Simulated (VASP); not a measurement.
# MnO2 (C2/m) in VASP: single point with PBE+D3(BJ)

Aim: the single point of MnO2 with PBE+D3(BJ).

Program: VASP 6.6.1. These are calculated values, not measurements. Logs are shortened: lines on timing, memory, paths and dates and some standing lists are left out, and cuts for length are marked.

### 1 The cell of the first run

Symmetry: C2/m, No. 12, monoclinic system. The conventional cell has a = 4.968 Å, b = 2.869 Å, c = 4.917 Å, α = 90.00°, β = 109.54°, γ = 90.00°. Within 2.5 Å of Mn (site symmetry 2/m) lie 6 O at 1.91 Å. O (site symmetry m) has 3 Mn at 1.91 Å and 3 O at 2.53 Å within 2.6 Å.

### 2 Single point, PBE+D3(BJ), collinear spin, ferromagnetic start

INCAR

```
  PREC = Accurate
  ENCUT = 600
  EDIFF = 1E-6
  ISMEAR = 0
  SIGMA = 0.1
  LREAL = F
  LASPH = T
  NELM = 200
  ALGO = Normal
  ISIF = 2
  LWAVE = F
  LCHARG = F
  ISPIN = 2
  MAGMOM = 2.83 0 0
  LORBIT = 11
  LMAXMIX = 4
  GGA = PE
  IVDW = 12
  NBANDS = 24
  GGA_COMPAT = F
```

KPOINTS

```
regular mesh
0
Gamma
  8 8 4
```

POSCAR

```
MnO2
1.0
    2.4842068545     -1.4343144429     -0.0016876457
    2.4842068545      1.4343144429     -0.0016876457
   -1.6410607453      0.0000000000      4.6345410887
Mn O
1 2
Direct
    0.0000000000      0.0000000000      0.0000000000
    0.7347654481      0.7347654481      0.2057858615
    0.2652345519      0.2652345519      0.7942141385
```

Potentials or basis: VASP PAW PBE potentials, release 64 (Mn_sv, O).

On the command line:

```console
$ cat potpaw_PBE.64/Mn_sv/POTCAR potpaw_PBE.64/O/POTCAR > POTCAR
$ mpirun -np 1 vasp_std > vasp.out
```

OUTCAR:

```text
PREC = Accurate
   ENCUT = 600
   EDIFF = 1E-6
   ISMEAR = 0
   LREAL = F
   LASPH = T
   NELM = 200
   ISIF = 2
   ISPIN = 2
   LORBIT = 11
   GGA = PE
   IVDW = 12
 IVDW          = 12

 ion  position               nearest neighbor table
   1  0.000  0.000  0.000-   2 1.91   3 1.91   2 1.91   2 1.91   3 1.91   3 1.91
   2  0.735  0.735  0.206-   1 1.91   1 1.91   1 1.91
   3  0.265  0.265  0.794-   1 1.91   1 1.91   1 1.91

  LATTYP: Found a base centered monoclinic cell.
 ALAT       =     4.9684148555
 B/A-ratio  =     0.5773730595
 C/A-ratio  =     0.9895526440
 COS(beta)  =    -0.3344261459

  Lattice vectors:

 A1 = (   2.4842068545,  -1.4343144429,  -0.0016876457)
 A2 = (   2.4842068545,   1.4343144429,  -0.0016876457)
 A3 = (  -1.6410607453,   0.0000000000,   4.6345410887)

Analysis of symmetry for initial positions (statically):
=====================================================================
 Subroutine PRICEL returns:
 Original cell was already a primitive cell.

 Routine SETGRP: Setting up the symmetry group for a
 base centered monoclinic supercell.

 Subroutine GETGRP returns: Found  4 space group operations
 (whereof  4 operations were pure point group operations)
 out of a pool of  4 trial point group operations.

The static configuration has the point symmetry C_2h.

Analysis of symmetry for dynamics (positions and initial velocities):
=====================================================================
 Subroutine PRICEL returns:
 Original cell was already a primitive cell.

 Routine SETGRP: Setting up the symmetry group for a
 base centered monoclinic supercell.

 Subroutine GETGRP returns: Found  4 space group operations
 (whereof  4 operations were pure point group operations)
 out of a pool of  4 trial point group operations.

The dynamic configuration has the point symmetry C_2h.

Analysis of structural, dynamic, and magnetic symmetry:
=====================================================================
 Subroutine PRICEL returns:
 Original cell was already a primitive cell.

 Routine SETGRP: Setting up the symmetry group for a
 base centered monoclinic supercell.

 Subroutine GETGRP returns: Found  4 space group operations
 (whereof  4 operations were pure point group operations)
 out of a pool of  4 trial point group operations.

The overall configuration has the point symmetry C_2h.

 Subroutine INISYM returns: Found  4 space group operations
 (whereof  4 operations are pure point group operations),
 and found     1 'primitive' translations

[... 123 lines left out ...]
   AEXX    =    0.0000 exact exchange contribution
   IVDW    =    12    specifies the selected vdW correction
   LEPSILON=     F    determine dielectric tensor
   LRPA    =     F    only Hartree local field effects (RPA)
 spin polarized calculation
 Gauss-broadening in eV      SIGMA  =   0.10
  energy-cutoff  :      600.00
  volume of cell :       33.02
 maximum number of plane-waves:      1114
   NGX = 11   NGY = 11   NGZ = 19

 number of electron      26.9999998 magnetization       3.0001007

 Free energy of the ion-electron system (eV)
  ---------------------------------------------------
  ext. energy  EPLUGINS =         0.00000000
  ---------------------------------------------------
  free energy    TOTEN  =       -24.02130530 eV

  energy without entropy =      -24.02130530  energy(sigma->0) =      -24.02130530

 E-fermi :   4.6863     XC(G=0): -10.7553

 val. band max:        4.1944659821   @ k =   0.1250   0.1250   0.5000
 cond. band min:       5.1011804637   @ k =   0.0000   0.0000   0.0000
 fundamental gap:      0.9067144817
 Fermi energy:         4.6862909282

 spin component 1

 k-point     1 :       0.0000    0.0000    0.0000
  band No.  band energies     occupation
      1     -77.3883      1.00000
      2     -46.0312      1.00000
      3     -46.0238      1.00000
      4     -46.0237      1.00000
      5     -15.3147      1.00000
      6     -13.0509      1.00000
[... 637 lines left out ...]
     23      23.9759      0.00000
     24      25.0128      0.00000

 [... further k-points ...]

 spin component 2

 k-point     1 :       0.0000    0.0000    0.0000
  band No.  band energies     occupation
      1     -74.1817      1.00000
      2     -42.9460      1.00000
      3     -42.9460      1.00000
      4     -42.7764      1.00000
      5     -15.1654      1.00000
      6     -12.9497      1.00000
[... 637 lines left out ...]
     23      24.5071      0.00000
     24      25.9235      0.00000

 [... further k-points ...]

------------------------ aborting loop because EDIFF is reached ----------------------------------------

 Edisp (eV)   -0.39575

 E8    (eV) :    -0.1397

  FORCE on cell =-STRESS in cart. coord.  units (eV):
  Direction    XX          YY          ZZ          XY          YZ          ZX
  --------------------------------------------------------------------------------------
  -------------------------------------------------------------------------------------
  Total      -0.19564    -0.19553    -0.23434     0.00000     0.00000    -0.00200
  in kB      -9.49317    -9.48777   -11.37069     0.00000     0.00000    -0.09692
  external pressure =      -10.12 kB  Pullay stress =        0.00 kB

 VOLUME and BASIS-vectors are now :
 -----------------------------------------------------------------------------
  energy-cutoff  :      600.00
  volume of cell :       33.02
      direct lattice vectors                 reciprocal lattice vectors
     2.484206855 -1.434314443 -0.001687646     0.201319912 -0.348598595  0.071286067
     2.484206855  1.434314443 -0.001687646     0.201319912  0.348598595  0.071286067
    -1.641060745  0.000000000  4.634541089     0.000146619  0.000000000  0.215823011

 POSITION                                       TOTAL-FORCE (eV/Angst)
 -----------------------------------------------------------------------------------
      0.00000      0.00000      0.00000         0.000000     -0.000000      0.000000
      3.31291      0.00000      0.95124         0.000421      0.000000      0.021743
      0.01444      0.00000      3.67992        -0.000421      0.000000     -0.021743
 -----------------------------------------------------------------------------------
    total drift:                                0.000000     -0.000000     -0.000000

  FREE ENERGIE OF THE ION-ELECTRON SYSTEM (eV)
  ---------------------------------------------------
  free  energy   TOTEN  =       -24.4170572499 eV

  energy  without entropy=      -24.4170572499  energy(sigma->0) =      -24.41705725

 total charge

# of ion       s       p       d       tot
------------------------------------------
    1        2.201   6.108   4.447  12.755
    2        1.578   3.416   0.000   4.994
    3        1.578   3.416   0.000   4.994
--------------------------------------------------
tot          5.357  12.939   4.447  22.743

 magnetization (x)

# of ion       s       p       d       tot
------------------------------------------
    1        0.024   0.017   2.692   2.733
    2        0.004   0.035   0.000   0.038
    3        0.004   0.035   0.000   0.038
--------------------------------------------------
tot          0.031   0.087   2.692   2.809
```

stdout:

```text
POSCAR found type information on POSCAR MnO
 POSCAR found :  2 types and       3 ions
 scaLAPACK will be used
 LDA part: xc-table for (Slater+PW92), standard interpolation
 POSCAR, INCAR and KPOINTS ok, starting setup
 FFT: planning ... GRIDC
 FFT: planning ... GRID_SOFT
 FFT: planning ... GRID
 WAVECAR not read
 entering main loop
```

Wall time 2.5 min (1 thread of Intel Xeon Platinum 8488C (Sapphire Rapids), shared host); peak memory 0.26 GiB.

What came out:

```yaml
Free_energy: -24.4171 eV
Pressure: -1.0 GPa
Largest_force: 0.022 eV/Å
Band_gap_on_the_k_mesh: 0.91 eV (least direct gap 0.98 eV)
Net_moment: 3.00 μB per cell
Site_moments: Mn +2.73; O +0.04 μB
Valence_electrons_inside_the_program's_atomic_spheres: Mn 12.76; O 4.99
Dispersion_energy_per_atom: -0.132 eV
```

Forces on the atoms (eV/Å):
```
Mn   0.000  0.000  0.000
O    0.000  0.000  0.022
O    0.000  0.000 -0.022
```

Caveat: a cell with one magnetic atom can't hold antiferromagnetic order, which such compounds often take. A k mesh can miss the band edges.
